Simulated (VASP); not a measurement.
# H in VASP: single point with PBE+D3(BJ)

Aim: the single point of H with PBE+D3(BJ).

Everything below comes from runs of VASP 6.6.1. Logs are shortened: lines on timing, memory, paths and dates and some standing lists are left out, and cuts for length are marked.

### 1 The cell of the first run

The cell holds a molecule in a box, 1 atom: a = 7.667 Å, b = 7.667 Å, c = 27.663 Å, α = 90.00°, β = 90.00°, γ = 90.00°.

### 2 Single point, PBE+D3(BJ), collinear spin

INCAR reads:

```
PREC = Accurate ; ENCUT = 400
EDIFF = 1E-6 ; ISMEAR = 0
SIGMA = 0.05 ; LREAL = F
LASPH = T ; NELM = 200
ALGO = Normal ; ISIF = 2
LWAVE = F ; LCHARG = T
ISPIN = 2 ; MAGMOM = 1
LORBIT = 11 ; LDIPOL = T
IDIPOL = 3 ; DIPOL = 0.5 0.5 0.556
GGA = PE ; IVDW = 12
LELF = T ; LVHAR = T
LVACPOTAV = T ; NBANDS = 10
GGA_COMPAT = F ; NELMDL = -8
```

KPOINTS reads:

```
regular mesh
0
Gamma
  2 2 1
```

POSCAR reads:

```
H
1.0
    7.6671877214      0.0000000000      0.0000000000
    0.0000000000      7.6671877214      0.0000000000
    0.0000000000      0.0000000000     27.6627005380
H
1
Direct
    0.2500000000      0.7500000000      0.5555583451
```

Potentials or basis: VASP PAW PBE potentials, release 64 (H).

Run with:

```bash
$ cat potpaw_PBE.64/H/POTCAR > POTCAR
$ mpirun -np 1 vasp_std > vasp.out
```

OUTCAR:

```text
PREC = Accurate
   ENCUT = 400
   EDIFF = 1E-6
   ISMEAR = 0
   LREAL = F
   LASPH = T
   NELM = 200
   ISIF = 2
   ISPIN = 2
   LORBIT = 11
   GGA = PE
   IVDW = 12
   NELMDL = -8
 IVDW          = 12

 ion  position               nearest neighbor table
   1  0.250  0.750  0.556-

  LATTYP: Found a simple tetragonal cell.
 ALAT       =     7.6671877214
 C/A-ratio  =     3.6079331227

  Lattice vectors:

 A1 = (   7.6671877214,   0.0000000000,   0.0000000000)
 A2 = (   0.0000000000,   7.6671877214,   0.0000000000)
 A3 = (   0.0000000000,   0.0000000000,  27.6627005380)

Analysis of symmetry for initial positions (statically):
=====================================================================
 Subroutine PRICEL returns:
 Original cell was already a primitive cell.

 Routine SETGRP: Setting up the symmetry group for a
 simple tetragonal supercell.

 Subroutine GETGRP returns: Found 16 space group operations
 (whereof  2 operations were pure point group operations)
 out of a pool of 16 trial point group operations.

The static configuration has the point symmetry C_1h.
 The point group associated with its full space group is D_4h.

Analysis of symmetry for dynamics (positions and initial velocities):
=====================================================================
 Subroutine PRICEL returns:
 Original cell was already a primitive cell.

 Routine SETGRP: Setting up the symmetry group for a
 simple tetragonal supercell.

 Subroutine GETGRP returns: Found 16 space group operations
 (whereof  2 operations were pure point group operations)
 out of a pool of 16 trial point group operations.

The dynamic configuration has the point symmetry C_1h.
 The point group associated with its full space group is D_4h.

Analysis of structural, dynamic, and magnetic symmetry:
=====================================================================
 Subroutine PRICEL returns:
 Original cell was already a primitive cell.

 Routine SETGRP: Setting up the symmetry group for a
 simple tetragonal supercell.

 Subroutine GETGRP returns: Found 16 space group operations
 (whereof  2 operations were pure point group operations)
 out of a pool of 16 trial point group operations.

The overall configuration has the point symmetry C_1h.
 The point group associated with its full space group is D_4h.

 Subroutine INISYM returns: Found 16 space group operations
 (whereof  2 operations are pure point group operations),
 and found     1 'primitive' translations

----------------------------------------------------------------------------------------

                                     Primitive cell

[... 109 lines left out ...]

 Free energy of the ion-electron system (eV)
  ---------------------------------------------------
  ext. energy  EPLUGINS =         0.00000000
  ---------------------------------------------------
  free energy    TOTEN  =        -1.11577686 eV

  energy without entropy =       -1.11577686  energy(sigma->0) =       -1.11577686

 E-fermi :  -7.3380     XC(G=0):  -0.1200

 val. band max:       -7.5733383611   @ k =   0.5000   0.5000   0.0000
 cond. band min:      -0.2772107486   @ k =   0.0000   0.0000   0.0000
 fundamental gap:      7.2961276124
 Fermi energy:        -7.3379804767

 spin component 1

 k-point     1 :       0.0000    0.0000    0.0000
  band No.  band energies     occupation
      1      -7.5756      1.00000
      2      -0.2772      0.00000
      3       0.0086      0.00000
      4       0.0803      0.00000
      5       0.4770      0.00000
      6       0.6768      0.00000
      7       1.3276      0.00000
      8       1.3276      0.00000
      9       1.4008      0.00000
     10       1.6167      0.00000
[... 14 lines left out ...]
 k-point     3 :       0.5000    0.5000    0.0000
  band No.  band energies     occupation
      1      -7.5733      1.00000
      2       0.4253      0.00000
      3       0.4253      0.00000
      4       0.8805      0.00000
      5       1.0224      0.00000
      6       1.0716      0.00000
      7       1.3291      0.00000
      8       1.3291      0.00000
      9       1.3642      0.00000
     10       1.3642      0.00000
 Fermi energy:        -7.3379804767

 spin component 2

 k-point     1 :       0.0000    0.0000    0.0000
  band No.  band energies     occupation
      1       0.0085      0.00000
      2       0.1712      0.00000
      3       0.2549      0.00000
      4       0.7812      0.00000
      5       0.8272      0.00000
      6       1.7710      0.00000
      7       1.7951      0.00000
      8       2.5623      0.00000
      9       2.5623      0.00000
     10       2.5843      0.00000
[... 14 lines left out ...]
 k-point     3 :       0.5000    0.5000    0.0000
  band No.  band energies     occupation
      1       1.2740      0.00000
      2       1.2740      0.00000
      3       1.2740      0.00000
      4       1.3075      0.00000
      5       1.4464      0.00000
      6       1.4509      0.00000
      7       1.4509      0.00000
      8       1.4903      0.00000
      9       1.4921      0.00000
     10       1.4921      0.00000

------------------------ aborting loop because EDIFF is reached ----------------------------------------

 vacuum level on the upper side and lower side of the slab       (xc-potential included)        -0.054        -0.054

 Edisp (eV)   -0.00005

 E8    (eV) :    -0.0000

  FORCE on cell =-STRESS in cart. coord.  units (eV):
  Direction    XX          YY          ZZ          XY          YZ          ZX
  --------------------------------------------------------------------------------------
  -------------------------------------------------------------------------------------
  Total      -0.04586    -0.04586    -0.04550     0.00000    -0.00000    -0.00000
  in kB      -0.04518    -0.04518    -0.04483     0.00000    -0.00000    -0.00000
  external pressure =       -0.05 kB  Pullay stress =        0.00 kB

 VOLUME and BASIS-vectors are now :
 -----------------------------------------------------------------------------
  energy-cutoff  :      400.00
  volume of cell :     1626.17
      direct lattice vectors                 reciprocal lattice vectors
     7.667187721  0.000000000  0.000000000     0.130425918  0.000000000  0.000000000
     0.000000000  7.667187721  0.000000000     0.000000000  0.130425918  0.000000000
     0.000000000  0.000000000 27.662700538     0.000000000  0.000000000  0.036149761

 POSITION                                       TOTAL-FORCE (eV/Angst)
 -----------------------------------------------------------------------------------
      1.91680      5.75039     15.36824         0.000000     -0.000000      0.000000
 -----------------------------------------------------------------------------------
    total drift:                                0.000000     -0.000000     -0.000000

  FREE ENERGIE OF THE ION-ELECTRON SYSTEM (eV)
  ---------------------------------------------------
  free  energy   TOTEN  =        -1.1158296057 eV

  energy  without entropy=       -1.1158296057  energy(sigma->0) =       -1.11582961

 vacuum level on the upper side and lower side of the slab         0.015         0.015

 total charge

# of ion       s       p       d       tot
------------------------------------------
    1        0.381   0.000   0.000   0.381

 magnetization (x)

# of ion       s       p       d       tot
------------------------------------------
    1        0.381   0.000   0.000   0.381
```

stdout:

```text
POSCAR found type information on POSCAR H
 POSCAR found :  1 types and       1 ions
 scaLAPACK will be used
 LDA part: xc-table for (Slater+PW92), standard interpolation
 POSCAR, INCAR and KPOINTS ok, starting setup
 FFT: planning ... GRIDC
 FFT: planning ... GRID_SOFT
 FFT: planning ... GRID
 WAVECAR not read
 entering main loop
```

Wall time 3.4 min (1 thread of Intel Xeon (Emerald Rapids), shared host); peak memory 1.2 GiB.

Results:

- Free energy: -1.1158 eV
- Gap between the frontier levels: 7.30 eV
- Net moment: 1.00 μB per cell
- Site moments: H +0.38 μB
- Valence electrons inside the program's atomic spheres: H 0.38
- Dispersion energy per atom: 0.000 eV
- Ionisation potential of the upper face: 7.59 eV
